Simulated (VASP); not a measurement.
# Ge (P6_3/mmc) in VASP: further runs

Ge is run at these levels: PBEsol+D3(BJ), PBEsol, BLYP+D3(BJ); tasks: relaxation of cell and atoms.

All numbers are computed with VASP 6.6.1; they aren't measurements. Logs are shortened: lines on timing, memory, paths and dates and some standing lists are left out, and cuts for length are marked.

**1. The cell of the first run**

Symmetry: P6_3/mmc, No. 194, hexagonal system. The conventional cell has a = 3.998 Å, b = 3.998 Å, c = 6.599 Å, α = 90.00°, β = 90.00°, γ = 120.00°. Ge (site symmetry 3m) has 4 Ge at 2.45 to 2.47 Å within 3.2 Å.

This isn't the form of Ge at room conditions, which is diamond.

**2. Relaxation of cell and atoms, PBEsol+D3(BJ)**

Input file INCAR:

```
SYSTEM = Ge
PREC = Accurate
ENCUT = 600
EDIFF = 1E-6
ISMEAR = -1
SIGMA = 0.15
LREAL = .False.
LASPH = .True.
NELM = 60
ALGO = Normal
ISIF = 3
LWAVE = .False.
LCHARG = .False.
GGA = PS
IVDW = 12
IBRION = 2
NSW = 80
EDIFFG = -0.005
```

Input file KPOINTS:

```
Automatic mesh
0
Gamma
  7 7 4
  0 0 0
```

Input file POSCAR:

```
Ge
1.0
    3.9975860000      0.0000000000      0.0000000000
   -1.9987930000      3.4620110000      0.0000000000
    0.0000000000      0.0000000000      6.5993780000
Ge
4
Direct
    0.6666666667      0.3333333333      0.0629010000
    0.3333333333      0.6666666667      0.5629010000
    0.6666666667      0.3333333333      0.4370990000
    0.3333333333      0.6666666667      0.9370990000
```

Potentials or basis: VASP PAW PBE potentials, release 64 (Ge_d).

Command:

```console
cat potpaw_PBE.64/Ge_d/POTCAR > POTCAR
mpirun -np 1 vasp_std > vasp.out
```

OUTCAR:

```text
SYSTEM = Ge
   PREC = Accurate
   ENCUT = 600
   EDIFF = 1E-6
   ISMEAR = -1
   LREAL = .False.
   LASPH = .True.
   NELM = 60
   ISIF = 3
   GGA = PS
   IVDW = 12
   IBRION = 2
   NSW = 80
   EDIFFG = -0.005
 IVDW          = 12

 ion  position               nearest neighbor table
   1  0.667  0.333  0.063-   4 2.45   4 2.45   4 2.45   3 2.47
   2  0.333  0.667  0.563-   3 2.45   3 2.45   3 2.45   4 2.47
   3  0.667  0.333  0.437-   2 2.45   2 2.45   2 2.45   1 2.47
   4  0.333  0.667  0.937-   1 2.45   1 2.45   1 2.45   2 2.47

  LATTYP: Found a hexagonal cell.
 ALAT       =     3.9975860000
 C/A-ratio  =     1.6508407824

  Lattice vectors:

 A1 = (   3.9975860000,   0.0000000000,   0.0000000000)
 A2 = (  -1.9987930000,   3.4620110000,   0.0000000000)
 A3 = (   0.0000000000,   0.0000000000,   6.5993780000)

Analysis of symmetry for initial positions (statically):
=====================================================================
 Subroutine PRICEL returns:
 Original cell was already a primitive cell.

 Routine SETGRP: Setting up the symmetry group for a
 hexagonal supercell.

 Subroutine GETGRP returns: Found 24 space group operations
 (whereof 12 operations were pure point group operations)
 out of a pool of 24 trial point group operations.

The static configuration has the point symmetry D_3d.
 The point group associated with its full space group is D_6h.

Analysis of symmetry for dynamics (positions and initial velocities):
=====================================================================
 Subroutine PRICEL returns:
 Original cell was already a primitive cell.

 Routine SETGRP: Setting up the symmetry group for a
 hexagonal supercell.

 Subroutine GETGRP returns: Found 24 space group operations
 (whereof 12 operations were pure point group operations)
 out of a pool of 24 trial point group operations.

The dynamic configuration has the point symmetry D_3d.
 The point group associated with its full space group is D_6h.

 Subroutine INISYM returns: Found 24 space group operations
 (whereof 12 operations are pure point group operations),
 and found     1 'primitive' translations

----------------------------------------------------------------------------------------

                                     Primitive cell

  volume of cell :      91.3333

  direct lattice vectors                    reciprocal lattice vectors
     3.997586000  0.000000000  0.000000000     0.250150966  0.144424729  0.000000000
    -1.998793000  3.462011000  0.000000000     0.000000000  0.288849458  0.000000000
     0.000000000  0.000000000  6.599378000     0.000000000  0.000000000  0.151529432

  length of vectors
     3.997586000  3.997585974  6.599378000     0.288849456  0.288849458  0.151529432

  position of ions in fractional coordinates (direct lattice)
     0.666666667  0.333333333  0.062901000
     0.333333333  0.666666667  0.562901000
     0.666666667  0.333333333  0.437099000
     0.333333333  0.666666667  0.937099000

  ion indices of the primitive-cell ions
   primitive index   ion index
                 1           1
                 2           2
                 3           3
                 4           4

----------------------------------------------------------------------------------------

 KPOINTS: Automatic mesh

Automatic generation of k-mesh.
 Grid dimensions read from file:
 generate k-points for:    7    7    4

 Generating k-lattice:

  Cartesian coordinates                     Fractional coordinates (reciprocal lattice)
     0.035735852  0.020632104  0.000000000     0.142857143  0.000000000  0.000000000
     0.000000000  0.041264208  0.000000000     0.000000000  0.142857143  0.000000000
     0.000000000  0.000000000  0.037882358     0.000000000  0.000000000  0.250000000

  Length of vectors
     0.041264208  0.041264208  0.037882358

  Shift w.r.t. Gamma in fractional coordinates (k-lattice)
     0.000000000  0.000000000  0.000000000

 Subroutine IBZKPT returns following result:
 ===========================================

 Found     24 irreducible k-points:

 Following reciprocal coordinates:
            Coordinates               Weight
  0.000000  0.000000  0.000000      1.000000
  0.142857 -0.000000  0.000000      6.000000
  0.285714 -0.000000  0.000000      6.000000
  0.428571 -0.000000  0.000000      6.000000
  0.142857  0.142857  0.000000      6.000000
  0.285714  0.142857  0.000000     12.000000
[... 16 lines left out ...]
  0.428571  0.142857  0.500000      6.000000
  0.285714  0.285714  0.500000      6.000000
   k-points           NKPTS =     24   k-points in BZ     NKDIM =     24   number of bands    NBANDS=     33
   number of dos      NEDOS =    301   number of ions     NIONS =      4
   total plane-waves  NPLWV =  55296
   dimension x,y,z NGX =    32 NGY =   32 NGZ =   54
   dimension x,y,z NGXF=    64 NGYF=   64 NGZF=  108
   ions per type =               4
   NGX,Y,Z   is equivalent  to a cutoff of  13.31, 13.31, 13.60 a.u.
[... 61 lines left out ...]

------------------------ aborting loop because EDIFF is reached ----------------------------------------

 Edisp (eV)   -1.08510

 E8    (eV) :    -0.7248

  FORCE on cell =-STRESS in cart. coord.  units (eV):
  Direction    XX          YY          ZZ          XY          YZ          ZX
  --------------------------------------------------------------------------------------
  -------------------------------------------------------------------------------------
  Total      -0.98982    -0.98982    -1.26443    -0.00000     0.00000     0.00000
  in kB     -17.36353   -17.36352   -22.18074    -0.00000     0.00000     0.00000
  external pressure =      -18.97 kB  Pullay stress =        0.00 kB

 VOLUME and BASIS-vectors are now :
 -----------------------------------------------------------------------------
  energy-cutoff  :      600.00
  volume of cell :       91.33
      direct lattice vectors                 reciprocal lattice vectors
     3.997586000  0.000000000  0.000000000     0.250150966  0.144424729  0.000000000
    -1.998793000  3.462011000  0.000000000     0.000000000  0.288849458  0.000000000
     0.000000000  0.000000000  6.599378000     0.000000000  0.000000000  0.151529432
[... 85 lines left out ...]
 POSITION                                       TOTAL-FORCE (eV/Angst)
 -----------------------------------------------------------------------------------
      1.98153      1.14404      0.41073         0.000000     -0.000000     -0.012525
     -0.00000      2.28807      3.67401        -0.000000     -0.000000     -0.012525
      1.98153      1.14404      2.85256         0.000000      0.000000      0.012525
     -0.00000      2.28807      6.11584        -0.000000      0.000000      0.012525
 -----------------------------------------------------------------------------------
    total drift:                                0.000000     -0.000000      0.000000

  FREE ENERGIE OF THE ION-ELECTRON SYSTEM (eV)
  ---------------------------------------------------
  free  energy   TOTEN  =       -20.7780555959 eV

  energy  without entropy=      -20.7512614085  energy(sigma->0) =      -20.76465850

[... ionic steps 4 to 7 ...]

--------------------------------------- Ionic step        8  -------------------------------------------

 number of electron      56.0000004 magnetization

------------------------ aborting loop because EDIFF is reached ----------------------------------------

 Edisp (eV)   -1.11502

 E8    (eV) :    -0.7447

  FORCE on cell =-STRESS in cart. coord.  units (eV):
  Direction    XX          YY          ZZ          XY          YZ          ZX
  --------------------------------------------------------------------------------------
  -------------------------------------------------------------------------------------
  Total      -0.00811    -0.00811    -0.03241     0.00000     0.00000     0.00000
  in kB      -0.14633    -0.14633    -0.58486     0.00000     0.00000     0.00000
  external pressure =       -0.29 kB  Pullay stress =        0.00 kB
[... 52 lines left out ...]
 POSITION                                       TOTAL-FORCE (eV/Angst)
 -----------------------------------------------------------------------------------
      1.98177      1.14417      0.41015         0.000000     -0.000000     -0.004141
     -0.00000      2.28835      3.67305        -0.000000     -0.000000     -0.004141
      1.98177      1.14417      2.85274         0.000000      0.000000      0.004141
     -0.00000      2.28835      6.11564        -0.000000      0.000000      0.004141
 -----------------------------------------------------------------------------------
    total drift:                                0.000000     -0.000000      0.000000

  FREE ENERGIE OF THE ION-ELECTRON SYSTEM (eV)
  ---------------------------------------------------
  free  energy   TOTEN  =       -20.7780745263 eV

  energy  without entropy=      -20.7513304812  energy(sigma->0) =      -20.76470250

--------------------------------------- Ionic step       10  -------------------------------------------

 number of electron      56.0000004 magnetization

 Free energy of the ion-electron system (eV)
  ---------------------------------------------------
  ext. energy  EPLUGINS =         0.00000000
  ---------------------------------------------------
  free energy    TOTEN  =       -19.66302943 eV

  energy without entropy =      -19.63628449  energy(sigma->0) =      -19.64965696

 E-fermi :   5.1040     XC(G=0): -10.2188

 val. band max:        5.0160905899   @ k =   0.0000   0.0000   0.0000
 cond. band min:       5.2230722066   @ k =   0.0000   0.0000   0.2500
 fundamental gap:      0.2069816167
 Fermi energy:         5.1040034749

 k-point     1 :       0.0000    0.0000    0.0000
  band No.  band energies     occupation
      1     -19.7822      2.00000
      2     -19.7822      2.00000
      3     -19.7435      2.00000
      4     -19.7403      2.00000
      5     -19.7403      2.00000
      6     -19.7288      2.00000
[... 879 lines left out ...]
 POSITION                                       TOTAL-FORCE (eV/Angst)
 -----------------------------------------------------------------------------------
      1.98177      1.14418      0.41016        -0.000000     -0.000000     -0.003695
     -0.00000      2.28835      3.67311         0.000000     -0.000000     -0.003695
      1.98177      1.14418      2.85279        -0.000000      0.000000      0.003695
     -0.00000      2.28835      6.11573         0.000000      0.000000      0.003695
 -----------------------------------------------------------------------------------
    total drift:                                0.000000     -0.000000      0.000000

  FREE ENERGIE OF THE ION-ELECTRON SYSTEM (eV)
  ---------------------------------------------------
  free  energy   TOTEN  =       -20.7780744170 eV

  energy  without entropy=      -20.7513294850  energy(sigma->0) =      -20.76470195

 reached required accuracy - stopping structural energy minimisation
```

Wall time 3.7 min (1 thread of Intel Xeon Platinum 8488C (Sapphire Rapids), shared host); peak memory 0.27 GiB.

What came out:

| Property | Result |
| --- | --- |
| Free energy | -20.7781 eV |
| Relaxed volume | 22.20 Å³/atom |
| Relaxed cell | a = 3.964 Å, b = 3.964 Å, c = 6.526 Å, α = 90.00°, β = 90.00°, γ = 120.00° |
| Space group after relaxing (to 0.1 Å) | P6_3/mmc (No. 194) |
| Energy gained by relaxing | 3.9 meV/atom |
| Ionic steps | 10 |
| Pressure after relaxing | 0.0 GPa |
| Largest force after relaxing | 0.004 eV/Å |
| Band gap on the k mesh | zero (bands 28 and 29 overlap by 0.01 eV) |
| Dispersion energy per atom | -0.279 eV |

Forces on the atoms (eV/Å):
```
Ge   0.000  0.000 -0.004
Ge   0.000  0.000 -0.004
Ge   0.000  0.000  0.004
Ge   0.000  0.000  0.004
```

The path:
```
step  energy change (eV)  largest force (eV/Å)  pressure (GPa)  volume (Å³)
   1              0.0000                0.0058           -1.90        91.33
   2             -0.0133                0.0222            0.77        87.81
   3             -0.0156                0.0125            0.06        88.77
   4             -0.0156                0.0120           -0.13        88.85
   5             -0.0156                0.0004            0.02        88.83
   6             -0.0156                0.0011           -0.06        88.83
   7             -0.0157                0.0049            0.06        88.78
   8             -0.0157                0.0035           -0.03        88.79
   9             -0.0157                0.0041            0.06        88.78
  10             -0.0157                0.0037            0.01        88.78
```

Final structure:
```yaml
crystal:
  lattice:
    - [3.96355, 0.00000, 0.00000]
    - [-1.98177, 3.43253, 0.00000]
    - [0.00000, 0.00000, 6.52589]
  atoms:
    - { symbol: Ge, position: [0.66667, 0.33333, 0.06285] }
    - { symbol: Ge, position: [0.33333, 0.66667, 0.56285] }
    - { symbol: Ge, position: [0.66667, 0.33333, 0.43715] }
    - { symbol: Ge, position: [0.33333, 0.66667, 0.93715] }
```

Caveat: semilocal functionals underestimate gaps, and a narrow one can read as zero; the PAW data sets were made with another functional, which shifts forces and pressure a little.

**3. Relaxation of cell and atoms, PBEsol**

Input file INCAR:

```
ALGO = Normal ; EDIFF = 1E-6
EDIFFG = -0.005 ; ENCUT = 600
GGA = PS ; IBRION = 2
ISIF = 3 ; ISMEAR = -1
LASPH = True ; LCHARG = False
LREAL = False ; LWAVE = False
NELM = 80 ; NSW = 80
PREC = Accurate ; SIGMA = 0.15
```

Input file KPOINTS:

```
k-points
0
Gamma
  7 7 4
```

POSCAR is that of step 2.

Potentials or basis: VASP PAW PBE potentials, release 64 (Ge_d).

Command:

```console
cat potpaw_PBE.64/Ge_d/POTCAR > POTCAR
mpirun -np 1 vasp_std > vasp.out
```

It took 3.7 min on 1 thread of Intel Xeon Platinum 8488C (Sapphire Rapids), shared host; peak memory 0.24 GiB.

Results (log left out):

| Quantity | Value |
| --- | --- |
| Free energy | -19.6776 eV |
| Relaxed volume | 22.82 Å³/atom |
| Relaxed cell | a = 4.001 Å, b = 4.001 Å, c = 6.582 Å, α = 90.00°, β = 90.00°, γ = 120.00° |
| Space group after relaxing (to 0.1 Å) | P6_3/mmc (No. 194) |
| Energy gained by relaxing | 0.1 meV/atom |
| Ionic steps | 13 |
| Pressure after relaxing | 0.0 GPa |
| Largest force after relaxing | 0.005 eV/Å |
| Band gap on the k mesh | 0.05 eV (least direct gap 0.14 eV) |

Forces on the atoms (eV/Å):
```
Ge   0.000  0.000  0.005
Ge   0.000  0.000  0.005
Ge   0.000  0.000 -0.005
Ge   0.000  0.000 -0.005
```

The path:
| step | energy change (eV) | largest force (eV/Å) | pressure (GPa) | volume (Å³) |
| --- | --- | --- | --- | --- |
| 1 | 0.0000 | 0.0080 | -0.08 | 91.33 |
| 2 | -0.0001 | 0.0321 | -0.02 | 91.18 |
| 3 | -0.0002 | 0.0158 | 0.12 | 91.24 |
| 4 | -0.0002 | 0.0218 | -0.07 | 91.39 |
| 5 | -0.0002 | 0.0203 | 0.12 | 91.31 |
| 6 | -0.0002 | 0.0191 | -0.14 | 91.36 |
| 7 | -0.0002 | 0.0206 | -0.01 | 91.33 |
| 8 | -0.0002 | 0.0182 | -0.02 | 91.34 |
| 9 | -0.0002 | 0.0195 | -0.11 | 91.35 |
| 10 | -0.0002 | 0.0208 | -0.02 | 91.34 |
| 11 | -0.0003 | 0.0008 | -0.14 | 91.35 |
| 12 | -0.0003 | 0.0022 | -0.05 | 91.35 |
| 13 | -0.0003 | 0.0050 | 0.01 | 91.26 |

Final structure:
```
Ge
1.0
     4.00123    0.00000    0.00000
    -2.00062    3.46517    0.00000
     0.00000    0.00000    6.58236
Ge
4
Cartesian
  2.0006 1.1551 0.4127
  0.0000 2.3101 3.7038
  2.0006 1.1551 2.8785
  0.0000 2.3101 6.1697
```

Levels at points of the mesh, in eV from the valence-band top:
```csv
k point,band 25,band 26,band 27,band 28,band 29,band 30,band 31,band 32
"(0.00, 0.00, 0.00)",-1.48,-0.15,-0.12,0.00,0.14,0.14,2.25,2.25
"(0.00, 0.00, 0.50)",-0.85,-0.85,-0.85,-0.85,0.64,0.64,3.36,3.36
```

Caveat: the smearing spreads over this small gap; the PAW data sets were made with another functional, which shifts forces and pressure a little.

**4. Relaxation of cell and atoms, BLYP+D3(BJ)**

Input file INCAR:

```
SYSTEM = Ge
AGGAC    = 1.0          
AGGAX    = 1.0          
ALDAC    = 0.0          
ALDAX    = 1.0          
ALGO     = Normal         ! electronic algorithm
EDIFF    = 1E-7           ! SCF threshold, eV
EDIFFG   = -0.005         ! ionic threshold
ENCUT    = 600            ! plane-wave cutoff, eV
GGA      = B5             ! functional
IBRION   = 2              ! ionic algorithm
ISIF     = 3              ! what is computed and relaxed
ISMEAR   = -1             ! smearing method
IVDW     = 12             ! dispersion correction
LASPH    = .True.         ! aspherical terms in the spheres
LCHARG   = .False.        ! write CHGCAR
LREAL    = .False.        ! projectors in reciprocal space
LWAVE    = .False.        ! write WAVECAR
NELM     = 60             ! most SCF steps
NSW      = 80             ! ionic steps
PREC     = Accurate       ! precision mode
SIGMA    = 0.15           ! smearing width, eV
VDW_A1   = 0.4298       
VDW_A2   = 4.2359       
VDW_S6   = 1.0          
VDW_S8   = 2.6996
```

Input file KPOINTS:

```
k-points
0
Gamma
  7 7 4
  0 0 0
```

POSCAR is that of step 3.

Command:

```console
cat potpaw_PBE.64/Ge_d/POTCAR > POTCAR
mpirun -np 1 vasp_std > vasp.out
```

Run time: 5.3 min. Hardware: 1 thread of Intel Xeon Platinum 8488C (Sapphire Rapids), shared host; peak memory 0.26 GiB.

It converged, with:

```yaml
Free_energy: -17.7941 eV
Relaxed_volume: 23.56 Å³/atom
Relaxed_cell: a = 4.040 Å, b = 4.040 Å, c = 6.667 Å, α = 90.00°, β = 90.00°, γ = 120.00°
Space_group_after_relaxing_to_0.1_Å: P6_3/mmc (No. 194)
Energy_gained_by_relaxing: 4.1 meV/atom
Ionic_steps: 7
Pressure_after_relaxing: 0.0 GPa
Band_gap_on_the_k_mesh: 0.19 eV (least direct gap 0.26 eV)
Dispersion_energy_per_atom: -0.655 eV
```

The path:
| step | energy change (eV) | largest force (eV/Å) | pressure (GPa) | volume (Å³) |
| --- | --- | --- | --- | --- |
| 1 | 0.0000 | 0.0355 | 1.87 | 91.33 |
| 2 | -0.0157 | 0.0271 | -0.28 | 94.90 |
| 3 | -0.0165 | 0.0168 | -0.09 | 94.30 |
| 4 | -0.0165 | 0.0144 | 0.03 | 94.15 |
| 5 | -0.0165 | 0.0162 | -0.02 | 94.21 |
| 6 | -0.0165 | 0.0042 | 0.00 | 94.23 |
| 7 | -0.0165 | 0.0019 | 0.00 | 94.22 |

Final structure:
```cif
data_structure
_symmetry_space_group_name_H-M 'P 1'
_symmetry_Int_Tables_number 1
_cell_length_a 4.0398
_cell_length_b 4.0398
_cell_length_c 6.6665
_cell_angle_alpha 90.000
_cell_angle_beta 90.000
_cell_angle_gamma 120.000
_cell_volume 94.22
loop_
_atom_site_label
_atom_site_type_symbol
_atom_site_fract_x
_atom_site_fract_y
_atom_site_fract_z
_atom_site_occupancy
Ge1 Ge 0.66667 0.33333 0.06303 1
Ge2 Ge 0.33333 0.66667 0.56303 1
Ge3 Ge 0.66667 0.33333 0.43697 1
Ge4 Ge 0.33333 0.66667 0.93697 1
```

Levels at points of the mesh, in eV from the valence-band top:
```csv
k point,band 24,band 25,band 26,band 27,band 28,band 29,band 30,band 31,band 32,band 33
"(0.00, 0.00, 0.00)",-1.26,-1.26,-0.35,-0.01,0.00,0.26,0.26,2.45,2.45,2.90
"(0.00, 0.00, 0.50)",-4.66,-0.66,-0.66,-0.66,-0.66,0.73,0.73,3.53,3.53,3.53
```

Caveat: the PAW data sets were made with another functional, which shifts forces and pressure a little. A k mesh can miss the band edges.

**5. Summary**

| level | gap on the mesh (eV) | pressure (GPa) | relaxed volume (Å³/atom) |
| --- | --- | --- | --- |
| PBEsol+D3(BJ) | none | 0.0 | 22.20 |
| PBEsol | 0.05 | 0.0 | 22.82 |
| BLYP+D3(BJ) | 0.19 | 0.0 | 23.56 |

Alike in all rows: task relaxation of cell and atoms; potentials or basis VASP PAW PBE potentials, release 64 (Ge_d); no spin polarisation; cell relaxed; k mesh 7 × 7 × 4; cutoff (eV) 600; smearing fermi-dirac 0.15 eV.

Caveats: the PAW data sets were made with another functional, which shifts forces and pressure a little; semilocal functionals underestimate gaps, and a narrow one can read as zero (at least some runs); the smearing spreads over this small gap (at least some runs).

Absolute energies hang on the potentials; compare differences alone.

The gap in the log of VASP goes by the Fermi energy; the results here count the filled bands.